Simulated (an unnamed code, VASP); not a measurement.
**BSbH2 in VASP and in the unnamed code**

```xyz
4
Lattice="3.7316 0.0000 0.0000 -1.8658 3.2317 0.0000 0.0000 0.0000 32.0000" Properties=species:S:1:pos:R:3 pbc="T T T"
B     0.0000    2.1545   16.3076
Sb    1.8658    1.0772   15.6718
H     0.0000    2.1545   17.5146
H     1.8658    1.0772   13.9560
```

Alike in both runs: functional PBE; dispersion D3(BJ); k mesh 9 × 9 × 1; occupations gaussian, width 0.02 eV; no spin polarisation.

The unnamed code relaxed the structure, and its values are those at the end. VASP's run is a single point on that final structure, the one shown.

|  | VASP | unnamed code |
| --- | --- | --- |
| version | VASP 6.6.1 | unnamed code |
| potentials or method | VASP PAW PBE potentials, release 64 (B, Sb_d_GW, H) | scalar-relativistic, plane waves, PAW |
| plane-wave cutoff (eV) | 420 | 420 |
| valence electrons in the cell | 20 | 20 |

The unnamed code gave:

| Item | Value |
| --- | --- |
| gap on the k mesh at the Fermi level (eV) | 2.68 |
| least direct gap on the mesh (eV) | 2.68 |
| rms of the force components (eV/Å) | 0.001 |

Question: What did VASP give for the same quantities?

Answer: gap on the k mesh at the Fermi level (eV): 2.69; least direct gap on the mesh (eV): 2.69; rms of the force components (eV/Å): 0.007.

Neither program's run includes spin-orbit coupling.
